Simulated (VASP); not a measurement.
# SiPtPb3 (Pm-3m) in VASP: a series of runs

SiPtPb3 is run at these levels: PBE; tasks: relaxation of cell and atoms, single point.

All numbers are computed with VASP 6.6.1; they aren't measurements. Logs are shortened: lines on timing, memory, paths and dates and some standing lists are left out, and cuts for length are marked.

## (1) The cell of the first run

Symmetry: Pm-3m, No. 221, cubic system. The conventional cell has a = 4.881 Å, b = 4.881 Å, c = 4.881 Å, α = 90.00°, β = 90.00°, γ = 90.00°. Si (site symmetry m-3m) has 12 Pb at 3.45 Å and 8 Pt at 4.23 Å within 4.5 Å. Pt (site symmetry m-3m) has 6 Pb at 2.44 Å within 3.2 Å. Pb (site symmetry 4/mmm) has 2 Pt at 2.44 Å within 3.2 Å.

## (2) Relaxation of cell and atoms, PBE

Contents of INCAR:

```
SYSTEM = SiPtPb3
ALGO = Normal
EDIFF = 1E-7
EDIFFG = -0.04
ENCUT = 500
GGA = PE
GGA_COMPAT = .FALSE.
IBRION = 2
ISIF = 3
ISMEAR = 0
LASPH = .TRUE.
LCHARG = .FALSE.
LREAL = .FALSE.
LWAVE = .FALSE.
NELM = 120
NELMIN = 4
NSW = 90
PREC = Accurate
SIGMA = 0.1
```

Contents of KPOINTS:

```
k-points
0
G
  4 4 4
  0 0 0
```

Contents of POSCAR:

```
SiPtPb3
1.0
    4.8806010370      0.0000000000      0.0000000000
    0.0000000000      4.8806010370      0.0000000000
    0.0000000000      0.0000000000      4.8806010370
Si Pt Pb
1 1 3
Direct
    0.0000000000      0.0000000000      0.0000000000
    0.5000000000      0.5000000000      0.5000000000
    0.0000000000      0.5000000000      0.5000000000
    0.5000000000      0.0000000000      0.5000000000
    0.5000000000      0.5000000000      0.0000000000
```

Potentials or basis: VASP PAW PBE potentials, release 64 (Si, Pt, Pb_d).

The run is started by

```sh
$ cat potpaw_PBE.64/Si/POTCAR potpaw_PBE.64/Pt/POTCAR potpaw_PBE.64/Pb_d/POTCAR > POTCAR
$ mpirun -np 1 vasp_std > vasp.out
```

OUTCAR:

```text
SYSTEM = SiPtPb3
   EDIFF = 1E-7
   EDIFFG = -0.04
   ENCUT = 500
   GGA = PE
   IBRION = 2
   ISIF = 3
   ISMEAR = 0
   LASPH = .TRUE.
   LREAL = .FALSE.
   NELM = 120
   NELMIN = 4
   NSW = 90
   PREC = Accurate

 ion  position               nearest neighbor table
   1  0.000  0.000  0.000-   3 3.45   4 3.45   5 3.45   3 3.45   4 3.45   3 3.45   5 3.45   3 3.45
                             4 3.45   5 3.45   4 3.45   5 3.45
   2  0.500  0.500  0.500-   3 2.44   4 2.44   5 2.44   5 2.44   4 2.44   3 2.44
   3  0.000  0.500  0.500-   2 2.44   2 2.44   4 3.45   5 3.45   1 3.45   5 3.45   1 3.45   4 3.45
                             1 3.45   1 3.45   4 3.45   5 3.45   5 3.45   4 3.45
   4  0.500  0.000  0.500-   2 2.44   2 2.44   3 3.45   5 3.45   1 3.45   5 3.45   1 3.45   3 3.45
                             5 3.45   5 3.45   1 3.45   3 3.45   1 3.45   3 3.45
   5  0.500  0.500  0.000-   2 2.44   2 2.44   3 3.45   4 3.45   1 3.45   3 3.45   4 3.45   1 3.45
                             4 3.45   4 3.45   1 3.45   3 3.45   3 3.45   1 3.45

  LATTYP: Found a simple cubic cell.
 ALAT       =     4.8806010370

  Lattice vectors:

 A1 = (   4.8806010370,   0.0000000000,   0.0000000000)
 A2 = (   0.0000000000,   4.8806010370,   0.0000000000)
 A3 = (   0.0000000000,   0.0000000000,   4.8806010370)

Analysis of symmetry for initial positions (statically):
=====================================================================
 Subroutine PRICEL returns:
 Original cell was already a primitive cell.

 Routine SETGRP: Setting up the symmetry group for a
 simple cubic supercell.

 Subroutine GETGRP returns: Found 48 space group operations
 (whereof 48 operations were pure point group operations)
 out of a pool of 48 trial point group operations.

The static configuration has the point symmetry O_h .

Analysis of symmetry for dynamics (positions and initial velocities):
=====================================================================
 Subroutine PRICEL returns:
 Original cell was already a primitive cell.

 Routine SETGRP: Setting up the symmetry group for a
 simple cubic supercell.

 Subroutine GETGRP returns: Found 48 space group operations
 (whereof 48 operations were pure point group operations)
 out of a pool of 48 trial point group operations.

The dynamic configuration has the point symmetry O_h .

 Subroutine INISYM returns: Found 48 space group operations
 (whereof 48 operations are pure point group operations),
 and found     1 'primitive' translations

----------------------------------------------------------------------------------------

                                     Primitive cell

  volume of cell :     116.2572

  direct lattice vectors                    reciprocal lattice vectors
     4.880601037  0.000000000  0.000000000     0.204892798  0.000000000  0.000000000
     0.000000000  4.880601037  0.000000000     0.000000000  0.204892798  0.000000000
     0.000000000  0.000000000  4.880601037     0.000000000  0.000000000  0.204892798

  length of vectors
     4.880601037  4.880601037  4.880601037     0.204892798  0.204892798  0.204892798

  position of ions in fractional coordinates (direct lattice)
     0.000000000  0.000000000  0.000000000
     0.500000000  0.500000000  0.500000000
     0.000000000  0.500000000  0.500000000
     0.500000000  0.000000000  0.500000000
     0.500000000  0.500000000  0.000000000

  ion indices of the primitive-cell ions
   primitive index   ion index
                 1           1
                 2           2
                 3           3
                 4           4
                 5           5

----------------------------------------------------------------------------------------

 KPOINTS: k-points

Automatic generation of k-mesh.
 Grid dimensions read from file:
 generate k-points for:    4    4    4

 Generating k-lattice:

  Cartesian coordinates                     Fractional coordinates (reciprocal lattice)
     0.051223199  0.000000000  0.000000000     0.250000000  0.000000000  0.000000000
     0.000000000  0.051223199  0.000000000     0.000000000  0.250000000  0.000000000
     0.000000000  0.000000000  0.051223199     0.000000000  0.000000000  0.250000000

  Length of vectors
     0.051223199  0.051223199  0.051223199

  Shift w.r.t. Gamma in fractional coordinates (k-lattice)
     0.000000000  0.000000000  0.000000000

 Subroutine IBZKPT returns following result:
 ===========================================

 Found     10 irreducible k-points:

 Following reciprocal coordinates:
            Coordinates               Weight
  0.000000  0.000000  0.000000      1.000000
  0.250000  0.000000  0.000000      6.000000
  0.500000  0.000000  0.000000      3.000000
  0.250000  0.250000  0.000000     12.000000
  0.500000  0.250000  0.000000     12.000000
  0.500000  0.500000  0.000000      3.000000
  0.250000  0.250000  0.250000      8.000000
  0.500000  0.250000  0.250000     12.000000
  0.500000  0.500000  0.250000      6.000000
  0.500000  0.500000  0.500000      1.000000
   k-points           NKPTS =     10   k-points in BZ     NKDIM =     10   number of bands    NBANDS=     33
   number of dos      NEDOS =    301   number of ions     NIONS =      5
   total plane-waves  NPLWV =  46656
   dimension x,y,z NGX =    36 NGY =   36 NGZ =   36
   dimension x,y,z NGXF=    72 NGYF=   72 NGZF=   72
   ions per type =               1   1   3
   NGX,Y,Z   is equivalent  to a cutoff of  12.26, 12.26, 12.26 a.u.
   NGXF,Y,Z  is equivalent  to a cutoff of  24.53, 24.53, 24.53 a.u.
 SYSTEM =  SiPtPb3
   PREC   = accura    normal or accurate (medium, high low for compatibility)
   ISTART =      0    job   : 0-new  1-cont  2-samecut
   ICHARG =      2    charge: 1-file 2-atom 10-const
   ISPIN  =      1    spin polarized calculation?
   LNONCOLLINEAR =      F non collinear calculations
   LSORBIT =      F    spin-orbit coupling
   LASPH  =      T    aspherical Exc in radial PAW
   ENCUT  =  500.0 eV  36.75 Ry    6.06 a.u.   8.90  8.90  8.90*2*pi/ulx,y,z
   NELM   =    120;   NELMIN=  4; NELMDL= -5     # of ELM steps
   EDIFF  = 0.1E-06   stopping-criterion for ELM
   LREAL  =      F    real-space projection
   EDIFFG = -.4E-01   stopping-criterion for IOM
   NSW    =     90    number of steps for IOM
   IBRION =      2    ionic relax: 0-MD 1-quasi-New 2-CG
   NFREE  =      1    steps in history (QN), initial steepest desc. (CG)
   ISIF   =      3    stress and relaxation
   ISYM   =      2    0-nonsym 1-usesym 2-fastsym
   POTIM  = 0.5000    time-step for ionic-motion
   TEBEG  =    0.0;   TEEND  =   0.0 temperature during run
   PSTRESS=    0.0 pullay stress
   NELECT =      56.0000    total number of electrons
   NUPDOWN=      -1.0000    fix difference up-down
   EMIN   =  10.00;   EMAX   =-10.00  energy-range for DOS
   EFERMI =   0.00;   METHOD = LEGACY
   ISMEAR =     0;   SIGMA  =   0.10  broadening in eV -4-tet -1-fermi 0-gaus
   EFERMI_NEDOS =   21; number of points for ismear=-14 and -15
   IALGO  =     38    algorithm
   IMIX   =      4    mixing-type and parameters
     AMIX     =   0.40;   BMIX     =  1.00
     AMIX_MAG =   1.60;   BMIX_MAG =  1.00
  volume/ion in A,a.u.               =      23.25       156.91
  Fermi-wavevector in a.u.,A,eV,Ry     =   1.283308  2.425100 22.407151  1.646879
  Thomas-Fermi vector in A             =   2.415568
   LORBIT       =      0    0 simple, 1 ext, 2 COOP (PROOUT), +10 PAW based schemes
   GGA     = PE    functional components
   LHFCALC =     F    Hartree Fock is set to
   AEXX    =    0.0000 exact exchange contribution
   IVDW    =     0    specifies the selected vdW correction
   LEPSILON=     F    determine dielectric tensor
   LRPA    =     F    only Hartree local field effects (RPA)
 conjugate gradient relaxation of ions
 non-spin polarized calculation
 Gauss-broadening in eV      SIGMA  =   0.10
  energy-cutoff  :      500.00
  volume of cell :      116.26
 maximum number of plane-waves:      3016
 NGX is ok and might be reduce to    36

--------------------------------------- Ionic step        1  -------------------------------------------

 number of electron      56.0000009 magnetization

 Free energy of the ion-electron system (eV)
  ---------------------------------------------------
  ext. energy  EPLUGINS =         0.00000000
  ---------------------------------------------------
  free energy    TOTEN  =       -16.80924098 eV

  energy without entropy =      -16.77933569  energy(sigma->0) =      -16.79428833

 E-fermi :   8.8605     XC(G=0): -10.8195

 val. band max:        8.8081786133   @ k =   0.2500   0.2500   0.0000
 cond. band min:       8.8614355919   @ k =   0.2500   0.0000   0.0000
 fundamental gap:      0.0532569786
 Fermi energy:         8.8605036035

 k-point     1 :       0.0000    0.0000    0.0000
  band No.  band energies     occupation
      1      -9.5381      2.00000
      2      -9.3215      2.00000
      3      -9.3215      2.00000
      4      -9.2075      2.00000
      5      -9.2075      2.00000
      6      -9.2075      2.00000
[... 777 lines left out ...]
 POSITION                                       TOTAL-FORCE (eV/Angst)
 -----------------------------------------------------------------------------------
      0.00000      0.00000      0.00000         0.000000     -0.000000      0.000000
      2.96554      2.96554      2.96554         0.000000     -0.000000      0.000000
     -0.00000      2.96554      2.96554        -0.000000      0.000000      0.000000
      2.96554      0.00000      2.96554         0.000000      0.000000      0.000000
      2.96554      2.96554      0.00000         0.000000     -0.000000      0.000000
 -----------------------------------------------------------------------------------
    total drift:                                0.000000      0.000000      0.000000

  FREE ENERGIE OF THE ION-ELECTRON SYSTEM (eV)
  ---------------------------------------------------
  free  energy   TOTEN  =       -18.2569043924 eV

  energy  without entropy=      -18.2438932621  energy(sigma->0) =      -18.25039883

--------------------------------------- Ionic step        3  -------------------------------------------

 number of electron      56.0000017 magnetization

 Free energy of the ion-electron system (eV)
  ---------------------------------------------------
  ext. energy  EPLUGINS =         0.00000000
  ---------------------------------------------------
  free energy    TOTEN  =       -19.73174387 eV

  energy without entropy =      -19.71080959  energy(sigma->0) =      -19.72127673

 E-fermi :   5.2914     XC(G=0):  -9.3580

 val. band max:        5.2793462402   @ k =   0.5000   0.5000   0.0000
 cond. band min:       5.2933568307   @ k =   0.5000   0.2500   0.0000
 fundamental gap:      0.0140105905
 Fermi energy:         5.2913536962

 k-point     1 :       0.0000    0.0000    0.0000
  band No.  band energies     occupation
      1     -12.0441      2.00000
      2     -11.9641      2.00000
      3     -11.9641      2.00000
      4     -11.9641      2.00000
      5     -11.9579      2.00000
      6     -11.9579      2.00000
[... 371 lines left out ...]
 POSITION                                       TOTAL-FORCE (eV/Angst)
 -----------------------------------------------------------------------------------
      0.00000      0.00000      0.00000         0.000000     -0.000000      0.000000
      2.70498      2.70498      2.70498         0.000000     -0.000000      0.000000
     -0.00000      2.70498      2.70498        -0.000000      0.000000      0.000000
      2.70498      0.00000      2.70498         0.000000      0.000000      0.000000
      2.70498      2.70498      0.00000         0.000000     -0.000000      0.000000
 -----------------------------------------------------------------------------------
    total drift:                                0.000000      0.000000      0.000000

  FREE ENERGIE OF THE ION-ELECTRON SYSTEM (eV)
  ---------------------------------------------------
  free  energy   TOTEN  =       -19.7317438700 eV

  energy  without entropy=      -19.7108095924  energy(sigma->0) =      -19.72127673

 reached required accuracy - stopping structural energy minimisation
```

Wall time 60 s (1 thread of Intel Xeon 6975P-C (Granite Rapids), shared host); peak memory 0.23 GiB.

What came out:

- Free energy: -19.7317 eV
- Relaxed volume: 31.67 Å³/atom
- Relaxed cell: a = 5.410 Å, b = 5.410 Å, c = 5.410 Å, α = 90.00°, β = 90.00°, γ = 90.00°
- Space group after relaxing (to 0.1 Å): Pm-3m (No. 221)
- Energy gained by relaxing: 584.5 meV/atom
- Ionic steps: 3
- Pressure after relaxing: -0.2 GPa
- Band gap on the k mesh: zero (bands 28 and 29 overlap by 1.10 eV)

Step by step:
```csv
step,energy change (eV),largest force (eV/Å),pressure (GPa),volume (Å³)
1,0.0000,0.0000,30.74,116.26
2,-1.4477,0.0000,-7.18,208.64
3,-2.9225,0.0000,-0.16,158.34
```

Final structure:
```
Si Pt Pb
1.0
     5.40997    0.00000    0.00000
     0.00000    5.40997    0.00000
     0.00000    0.00000    5.40997
Si Pt Pb
1 1 3
Direct
  0.00000 0.00000 0.00000
  0.50000 0.50000 0.50000
  0.00000 0.50000 0.50000
  0.50000 0.00000 0.50000
  0.50000 0.50000 0.00000
```

Levels at points of the mesh, in eV from the Fermi level:
```tsv
k point	band 25	band 26	band 27	band 28	band 29	band 30	band 31	band 32
(0.00, 0.00, 0.00)	-2.83	-1.42	-1.42	0.62	0.62	0.62	1.60	1.60
(0.50, 0.00, 0.00)	-1.84	-1.37	-0.48	-0.48	-0.48	0.27	0.86	1.38
(0.50, 0.50, 0.00)	-1.13	-1.13	-0.86	-0.55	-0.01	0.09	1.18	1.18
(0.50, 0.50, 0.50)	-4.35	-1.69	-1.69	-1.69	3.36	3.36	3.36	4.17
```

Caveat: the volume moved by over 15 % at a fixed basis, so the end points are rough; spin-orbit coupling is left out, which moves the levels of the heavy elements.

## (3) Single point, PBE

This run uses another cell than the first one, of 31.29 Å³/atom.

Contents of INCAR:

```
SYSTEM = SiPtPb3
PREC = Accurate
ENCUT = 500
EDIFF = 1E-6
ISMEAR = 0
SIGMA = 0.1
LREAL = .False.
LASPH = .True.
NELM = 120
ALGO = Normal
ISIF = 2
LWAVE = .False.
LCHARG = .False.
GGA = PE
NBANDS = 36
GGA_COMPAT = .False.
```

Contents of KPOINTS:

```
Automatic mesh
0
Gamma
  8 8 8
  0 0 0
```

Edit POSCAR of step 2 so:

```diff
@@ -2,5 +2,5 @@
 1.0
-    4.8806010370      0.0000000000      0.0000000000
-    0.0000000000      4.8806010370      0.0000000000
-    0.0000000000      0.0000000000      4.8806010370
+    5.3884502497      0.0000000000      0.0000000000
+    0.0000000000      5.3884502497      0.0000000000
+    0.0000000000      0.0000000000      5.3884502497
 Si Pt Pb
```

Potentials or basis: VASP PAW PBE potentials, release 64 (Si, Pt, Pb_d).

The run is started by

```sh
$ cat potpaw_PBE.64/Si/POTCAR potpaw_PBE.64/Pt/POTCAR potpaw_PBE.64/Pb_d/POTCAR > POTCAR
$ mpirun -np 1 vasp_std > vasp.out
```

Run time: 81 s. Hardware: 1 thread of Intel Xeon 6975P-C (Granite Rapids), shared host; peak memory 0.34 GiB.

The run converged. Its results:

```
Free energy            : -19.7000 eV
Pressure               : 0.0 GPa
Band gap on the k mesh : zero (bands 28 and 29 overlap by 1.11 eV)
```

Levels at points of the mesh, in eV from the Fermi level:
```tsv
k point	band 25	band 26	band 27	band 28	band 29	band 30	band 31	band 32
(0.00, 0.00, 0.00)	-2.78	-1.44	-1.44	0.77	0.77	0.77	1.72	1.72
(0.50, 0.00, 0.00)	-1.80	-1.38	-0.37	-0.34	-0.34	0.39	1.01	1.54
(0.50, 0.50, 0.00)	-0.99	-0.99	-0.82	-0.52	0.08	0.28	1.29	1.29
(0.50, 0.50, 0.50)	-4.38	-1.63	-1.63	-1.63	3.57	3.57	3.57	4.34
```

Caveat: spin-orbit coupling is left out, which moves the levels of the heavy elements.

(Continued in part 2 of 2.)

The gap in the log of VASP goes by the Fermi energy; the results here count the filled bands.